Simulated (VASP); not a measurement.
# ZnSe (R3m) in VASP: notebook

Runs on ZnSe. Level: PBEsol. Tasks: single point.

Program: VASP 6.6.1. These are calculated values, not measurements. Logs are shortened: lines on timing, memory, paths and dates and some standing lists are left out, and cuts for length are marked.

### 1 The cell of the first run

It takes space group R3m (No. 160, trigonal). Conventional cell: a = 3.924 Å, b = 3.924 Å, c = 9.854 Å, α = 90.00°, β = 90.00°, γ = 120.00°. Zn (site symmetry 3m) has 4 Se at 2.42 to 2.43 Å within 3.2 Å. Se (site symmetry 3m) has 4 Zn at 2.42 to 2.43 Å within 3.2 Å.

### 2 Single point, PBEsol

File INCAR:

```
  PREC = Accurate
  ENCUT = 500
  EDIFF = 1E-6
  ISMEAR = 0
  SIGMA = 0.01
  LREAL = False
  LASPH = True
  NELM = 120
  ALGO = Normal
  ISIF = 2
  LWAVE = False
  LCHARG = False
  GGA = PS
  NBANDS = 16
  GGA_COMPAT = False
```

File KPOINTS:

```
regular mesh
0
Gamma
  6 6 6
```

File POSCAR:

```
ZnSe
1.0
    0.0467833870      2.8212350201      2.8212350201
    2.8212350201      0.0467833870      2.8212350201
    2.8212350201      2.8212350201      0.0467833870
Zn Se
1 1
Direct
    0.0014916260      0.0014916260      0.0014916260
    0.2485083740      0.2485083740      0.2485083740
```

Potentials or basis: VASP PAW PBE potentials, release 64 (Zn, Se).

The run is started by

```sh
> cat potpaw_PBE.64/Zn/POTCAR potpaw_PBE.64/Se/POTCAR > POTCAR
> mpirun -np 1 vasp_std > vasp.out
```

OUTCAR:

```text
PREC = Accurate
   ENCUT = 500
   EDIFF = 1E-6
   ISMEAR = 0
   LREAL = False
   LASPH = True
   NELM = 120
   ISIF = 2
   GGA = PS

 ion  position               nearest neighbor table
   1  0.001  0.001  0.001-   2 2.42   2 2.42   2 2.42   2 2.43
   2  0.249  0.249  0.249-   1 2.42   1 2.42   1 2.42   1 2.43

  LATTYP: Found a trigonal (rhomboedric) cell.
 ALAT       =     3.9901031017
 COS(alpha) =     0.5165115754

  Lattice vectors:

 A1 = (   0.0467833870,   2.8212350201,   2.8212350201)
 A2 = (   2.8212350201,   0.0467833870,   2.8212350201)
 A3 = (   2.8212350201,   2.8212350201,   0.0467833870)

Analysis of symmetry for initial positions (statically):
=====================================================================
 Subroutine PRICEL returns:
 Original cell was already a primitive cell.

 Routine SETGRP: Setting up the symmetry group for a
 trigonal (rhombohedral) supercell.

 Subroutine GETGRP returns: Found  6 space group operations
 (whereof  6 operations were pure point group operations)
 out of a pool of 12 trial point group operations.

The static configuration has the point symmetry C_3v.

Analysis of symmetry for dynamics (positions and initial velocities):
=====================================================================
 Subroutine PRICEL returns:
 Original cell was already a primitive cell.

 Routine SETGRP: Setting up the symmetry group for a
 trigonal (rhombohedral) supercell.

 Subroutine GETGRP returns: Found  6 space group operations
 (whereof  6 operations were pure point group operations)
 out of a pool of 12 trial point group operations.

The dynamic configuration has the point symmetry C_3v.

 Subroutine INISYM returns: Found  6 space group operations
 (whereof  6 operations are pure point group operations),
 and found     1 'primitive' translations

----------------------------------------------------------------------------------------

                                     Primitive cell

  volume of cell :      43.7935

  direct lattice vectors                    reciprocal lattice vectors
     0.046783387  2.821235020  2.821235020    -0.181697728  0.178733857  0.178733857
     2.821235020  0.046783387  2.821235020     0.178733857 -0.181697728  0.178733857
     2.821235020  2.821235020  0.046783387     0.178733857  0.178733857 -0.181697728

  length of vectors
     3.990103102  3.990103102  3.990103102     0.311296720  0.311296720  0.311296720

[... 74 lines left out ...]
   ISPIN  =      1    spin polarized calculation?
   LNONCOLLINEAR =      F non collinear calculations
   LSORBIT =      F    spin-orbit coupling
   LASPH  =      T    aspherical Exc in radial PAW
   ENCUT  =  500.0 eV  36.75 Ry    6.06 a.u.   7.27  7.27  7.27*2*pi/ulx,y,z
   NELM   =    120;   NELMIN=  2; NELMDL= -5     # of ELM steps
   EDIFF  = 0.1E-05   stopping-criterion for ELM
   LREAL  =      F    real-space projection
   EDIFFG = 0.1E-04   stopping-criterion for IOM
   NSW    =      0    number of steps for IOM
   IBRION =     -1    ionic relax: 0-MD 1-quasi-New 2-CG
   NFREE  =      0    steps in history (QN), initial steepest desc. (CG)
   ISIF   =      2    stress and relaxation
   ISYM   =      2    0-nonsym 1-usesym 2-fastsym
   POTIM  = 0.5000    time-step for ionic-motion
   TEBEG  =    0.0;   TEEND  =   0.0 temperature during run
   PSTRESS=    0.0 pullay stress
   NELECT =      18.0000    total number of electrons
   NUPDOWN=      -1.0000    fix difference up-down
   EMIN   =  10.00;   EMAX   =-10.00  energy-range for DOS
   EFERMI =   0.00;   METHOD = LEGACY
   ISMEAR =     0;   SIGMA  =   0.01  broadening in eV -4-tet -1-fermi 0-gaus
   EFERMI_NEDOS =   21; number of points for ismear=-14 and -15
   IALGO  =     38    algorithm
   IMIX   =      4    mixing-type and parameters
     AMIX     =   0.40;   BMIX     =  1.00
     AMIX_MAG =   1.60;   BMIX_MAG =  1.00
  volume/ion in A,a.u.               =      21.90       147.77
  Fermi-wavevector in a.u.,A,eV,Ry     =   1.217201  2.300177 20.158112  1.481579
  Thomas-Fermi vector in A             =   2.352530
   LORBIT       =      0    0 simple, 1 ext, 2 COOP (PROOUT), +10 PAW based schemes
   GGA     = PS    functional components
   LHFCALC =     F    Hartree Fock is set to
   AEXX    =    0.0000 exact exchange contribution
   IVDW    =     0    specifies the selected vdW correction
   LEPSILON=     F    determine dielectric tensor
   LRPA    =     F    only Hartree local field effects (RPA)
 non-spin polarized calculation
 Gauss-broadening in eV      SIGMA  =   0.01
  energy-cutoff  :      500.00
  volume of cell :       43.79
 maximum number of plane-waves:      1122
 NGX is ok and might be reduce to    30
   NGX = 15   NGY = 15   NGZ = 15

 number of electron      17.9999993 magnetization

 Free energy of the ion-electron system (eV)
  ---------------------------------------------------
  ext. energy  EPLUGINS =         0.00000000
  ---------------------------------------------------
  free energy    TOTEN  =        -6.75694705 eV

  energy without entropy =       -6.75694705  energy(sigma->0) =       -6.75694705

 E-fermi :   1.9717     XC(G=0):  -9.7017

 val. band max:        1.8840138361   @ k =   0.0000   0.0000   0.0000
 cond. band min:       3.1421907304   @ k =   0.0000   0.0000   0.0000
 fundamental gap:      1.2581768943
 Fermi energy:         1.9716862765

 k-point     1 :       0.0000    0.0000    0.0000
  band No.  band energies     occupation
      1     -11.7109      2.00000
      2      -4.8893      2.00000
      3      -4.8740      2.00000
      4      -4.8740      2.00000
      5      -4.4729      2.00000
      6      -4.4729      2.00000
[... 433 lines left out ...]
      3      -4.6411      2.00000
      4      -4.5653      2.00000
      5      -4.4579      2.00000
      6      -4.1750      2.00000
[... 8 lines left out ...]
     15      15.6823      0.00000
     16      16.1149      0.00000

 [... further k-points ...]
[... 5 lines left out ...]
  --------------------------------------------------------------------------------------
  -------------------------------------------------------------------------------------
  Total        0.4619018      0.4619018      0.4619018     -0.1884467     -0.1884467     -0.1884467
  in kB       16.8985953     16.8985953     16.8985953     -6.8942885     -6.8942885     -6.8942885
  external PRESSURE =      16.8985953 kB  Pullay stress =       0.0000000 kB

 VOLUME and BASIS-vectors are now :
 -----------------------------------------------------------------------------
  energy-cutoff  :      500.00
  volume of cell :       43.79
      direct lattice vectors                 reciprocal lattice vectors
     0.046783387  2.821235020  2.821235020    -0.181697728  0.178733857  0.178733857
     2.821235020  0.046783387  2.821235020     0.178733857 -0.181697728  0.178733857
     2.821235020  2.821235020  0.046783387     0.178733857  0.178733857 -0.181697728

 POSITION                                       TOTAL-FORCE (eV/Angst)
 -----------------------------------------------------------------------------------
      0.00849      0.00849      0.00849         0.002359      0.002359      0.002359
      1.41383      1.41383      1.41383        -0.002359     -0.002359     -0.002359
 -----------------------------------------------------------------------------------
    total drift:                               -0.000052     -0.000052     -0.000052

  FREE ENERGIE OF THE ION-ELECTRON SYSTEM (eV)
  ---------------------------------------------------
  free  energy   TOTEN  =        -6.7569470494 eV

  energy  without entropy=       -6.7569470494  energy(sigma->0) =       -6.75694705
```

OSZICAR:

```text
N       E                     dE             d eps       ncg     rms          rms(c)
DAV:   1     0.869440602685E+02    0.86944E+02   -0.86134E+03  1024   0.128E+03
DAV:   2    -0.146730225323E+01   -0.88411E+02   -0.83199E+02  1168   0.252E+02
DAV:   3    -0.702257754491E+01   -0.55553E+01   -0.55341E+01  1256   0.617E+01
DAV:   4    -0.706611517137E+01   -0.43538E-01   -0.43531E-01  1240   0.586E+00
DAV:   5    -0.706631216731E+01   -0.19700E-03   -0.19699E-03  1288   0.363E-01    0.502E+00
DAV:   6    -0.678017986829E+01    0.28613E+00   -0.63251E-01  1344   0.277E+01    0.388E+00
DAV:   7    -0.675983550153E+01    0.20344E-01   -0.17428E-01  1176   0.394E+00    0.168E+00
DAV:   8    -0.675711471785E+01    0.27208E-02   -0.42016E-03  1392   0.703E-01    0.439E-01
DAV:   9    -0.675690419764E+01    0.21052E-03   -0.87203E-04  1184   0.316E-01    0.646E-02
DAV:  10    -0.675695787850E+01   -0.53681E-04   -0.22060E-04  1368   0.179E-01    0.222E-02
DAV:  11    -0.675694682781E+01    0.11051E-04   -0.36861E-05  1360   0.820E-02    0.446E-03
DAV:  12    -0.675694704941E+01   -0.22160E-06   -0.57550E-06  1320   0.163E-02
   1 F= -.67569470E+01 E0= -.67569470E+01  d E =-.216839E-37
```

Wall time 36 s (1 thread of Intel Xeon 8259CL, shared host); peak memory 0.18 GiB.

What came out:

| Property | Result |
| --- | --- |
| Free energy | -6.7569 eV |
| Pressure | 1.7 GPa |
| Largest force | 0.004 eV/Å |
| Band gap on the k mesh | 1.26 eV |

Forces on the atoms (eV/Å):
```
Zn   0.002  0.002  0.002
Se  -0.002 -0.002 -0.002
```

Stress tensor (GPa, compression positive):
```
 1.69 -0.69 -0.69
-0.69  1.69 -0.69
-0.69 -0.69  1.69
```

Caveat: the PAW data sets were made with another functional, which shifts forces and pressure a little.

### 3 Single point, PBEsol

File INCAR:

```
SYSTEM = ZnSe
ALGO = Normal ; EDIFF = 1E-6
ENCUT = 500 ; GGA = PS
GGA_COMPAT = .FALSE. ; ISIF = 2
ISMEAR = 0 ; LASPH = .TRUE.
LCHARG = .FALSE. ; LREAL = .FALSE.
LWAVE = .FALSE. ; NBANDS = 16
NELM = 120 ; PREC = Accurate
SIGMA = 0.01
```

File KPOINTS:

```
k-points
0
G
  6 6 6
  0 0 0
```

POSCAR is that of step 2.

Potentials or basis: VASP PAW PBE potentials, release 64 (Zn, Se).

The run is started by

```sh
> cat potpaw_PBE.64/Zn/POTCAR potpaw_PBE.64/Se/POTCAR > POTCAR
> mpirun -np 1 vasp_std > vasp.out
```

OUTCAR:

```text
SYSTEM = ZnSe
   EDIFF = 1E-6
   ENCUT = 500
   GGA = PS
   ISIF = 2
   ISMEAR = 0
   LASPH = .TRUE.
   LREAL = .FALSE.
   NELM = 120
   PREC = Accurate

 ion  position               nearest neighbor table
   1  0.001  0.001  0.001-   2 2.42   2 2.42   2 2.42   2 2.43
   2  0.249  0.249  0.249-   1 2.42   1 2.42   1 2.42   1 2.43

  LATTYP: Found a trigonal (rhomboedric) cell.
 ALAT       =     3.9901031017
 COS(alpha) =     0.5165115754

  Lattice vectors:

 A1 = (   0.0467833870,   2.8212350201,   2.8212350201)
 A2 = (   2.8212350201,   0.0467833870,   2.8212350201)
 A3 = (   2.8212350201,   2.8212350201,   0.0467833870)

Analysis of symmetry for initial positions (statically):
=====================================================================
 Subroutine PRICEL returns:
 Original cell was already a primitive cell.

 Routine SETGRP: Setting up the symmetry group for a
 trigonal (rhombohedral) supercell.

 Subroutine GETGRP returns: Found  6 space group operations
 (whereof  6 operations were pure point group operations)
 out of a pool of 12 trial point group operations.

The static configuration has the point symmetry C_3v.

Analysis of symmetry for dynamics (positions and initial velocities):
[... 162 lines left out ...]
 val. band max:        1.8840138361   @ k =   0.0000   0.0000   0.0000
 cond. band min:       3.1421907304   @ k =   0.0000   0.0000   0.0000
 fundamental gap:      1.2581768943
 Fermi energy:         1.9716862765

 k-point     1 :       0.0000    0.0000    0.0000
  band No.  band energies     occupation
      1     -11.7109      2.00000
      2      -4.8893      2.00000
      3      -4.8740      2.00000
      4      -4.8740      2.00000
      5      -4.4729      2.00000
      6      -4.4729      2.00000
[... 433 lines left out ...]
      3      -4.6411      2.00000
      4      -4.5653      2.00000
      5      -4.4579      2.00000
      6      -4.1750      2.00000
[... 8 lines left out ...]
     15      15.6823      0.00000
     16      16.1149      0.00000

 [... further k-points ...]

------------------------ aborting loop because EDIFF is reached ----------------------------------------

  FORCE on cell =-STRESS in cart. coord.  units (eV):
  Direction    XX          YY          ZZ          XY          YZ          ZX
  --------------------------------------------------------------------------------------
  -------------------------------------------------------------------------------------
  Total        0.4619018      0.4619018      0.4619018     -0.1884467     -0.1884467     -0.1884467
  in kB       16.8985953     16.8985953     16.8985953     -6.8942885     -6.8942885     -6.8942885
  external PRESSURE =      16.8985953 kB  Pullay stress =       0.0000000 kB

 VOLUME and BASIS-vectors are now :
 -----------------------------------------------------------------------------
  energy-cutoff  :      500.00
  volume of cell :       43.79
      direct lattice vectors                 reciprocal lattice vectors
     0.046783387  2.821235020  2.821235020    -0.181697728  0.178733857  0.178733857
     2.821235020  0.046783387  2.821235020     0.178733857 -0.181697728  0.178733857
     2.821235020  2.821235020  0.046783387     0.178733857  0.178733857 -0.181697728

 POSITION                                       TOTAL-FORCE (eV/Angst)
 -----------------------------------------------------------------------------------
      0.00849      0.00849      0.00849         0.002359      0.002359      0.002359
      1.41383      1.41383      1.41383        -0.002359     -0.002359     -0.002359
 -----------------------------------------------------------------------------------
    total drift:                               -0.000052     -0.000052     -0.000052

  FREE ENERGIE OF THE ION-ELECTRON SYSTEM (eV)
  ---------------------------------------------------
  free  energy   TOTEN  =        -6.7569470494 eV

  energy  without entropy=       -6.7569470494  energy(sigma->0) =       -6.75694705
```

stdout:

```text
POSCAR found type information on POSCAR ZnSe
 POSCAR found :  2 types and       2 ions
 scaLAPACK will be used
 -----------------------------------------------------------------------------
|                                                                             |
|                                                                             |
|     You enforced a specific xc type in the INCAR file but a different       |
|     I HOPE YOU KNOW WHAT YOU ARE DOING!                                     |
|                                                                             |
 -----------------------------------------------------------------------------

 LDA part: xc-table for (Slater+PW92), standard interpolation
 POSCAR, INCAR and KPOINTS ok, starting setup
 FFT: planning ... GRIDC
 FFT: planning ... GRID_SOFT
 FFT: planning ... GRID
 WAVECAR not read
 entering main loop
```

Run time: 39 s. Hardware: 1 thread of Intel Xeon 8259CL, shared host; peak memory 0.18 GiB.

What came out:

- Free energy: -6.7569 eV
- Pressure: 1.7 GPa
- Largest force: 0.004 eV/Å
- Band gap on the k mesh: 1.26 eV

Forces in eV/Å, atoms in the order of the input:
```
Zn   0.002  0.002  0.002
Se  -0.002 -0.002 -0.002
```

Caveat: the PAW data sets were made with another functional, which shifts forces and pressure a little.
